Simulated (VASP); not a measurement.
Write the native input for VASP 6.6.1 that does the following.

```yaml
Task: single point
Functional: PBE
Potentials_or_basis: VASP PAW PBE potentials, release 64 (Zn, Se, S)
Cutoff: 520 eV
k_mesh: 8 × 6 × 4
Occupations: gaussian, width 0.02 eV
Spin: no spin polarisation
Dipole_correction: no
Further_INCAR_settings: ALGO = Normal; EDIFF = 1e-06; NBANDS = 33
```

The structure of ZnSeS lies in POSCAR:

```
ZnSeS
1.0
    4.0216893104      0.0320557353      0.0050006817
   -1.8150745083      4.9230210021      0.0038310207
   -0.9137379712     -2.4185514925      7.6541841211
Zn Se S
2 2 2
Direct
    0.5101333079      0.0288154351      0.9564622054
    0.9650128484      0.5768557570      0.4407769964
    0.0110477012      0.5090935323      0.1371356344
    0.5256142966      0.9720564861      0.6480763563
    0.0037438135      0.9097659862      0.0762842465
    0.4844480324      0.5034128032      0.5745978942
```

The input as run:

INCAR

```
SYSTEM = ZnSeS
ALGO = Normal
EDIFF = 1E-6
ENCUT = 520
GGA = PE
ISIF = 2
ISMEAR = 0
LASPH = .True.
LCHARG = .False.
LREAL = .False.
LWAVE = .False.
NBANDS = 33
NELM = 100
PREC = Accurate
SIGMA = 0.02
```

KPOINTS

```
k-points
0
Gamma
  8 6 4
  0 0 0
```

Potentials or basis: VASP PAW PBE potentials, release 64 (Zn, Se, S).

Command:

```console
$ cat potpaw_PBE.64/Zn/POTCAR potpaw_PBE.64/Se/POTCAR potpaw_PBE.64/S/POTCAR > POTCAR
$ mpirun -np 1 vasp_std > vasp.out
```

Results of the run:

| Property | Result |
| --- | --- |
| Pressure | 0.1 GPa |
| Largest force | 0.032 eV/Å |
| Band gap on the k mesh | 0.83 eV (least direct gap 1.04 eV) |

Run time: 7.9 min on 1 thread of Oxide Virtual Turin-like Processor, with other jobs on the host, peak memory 0.52 GiB.
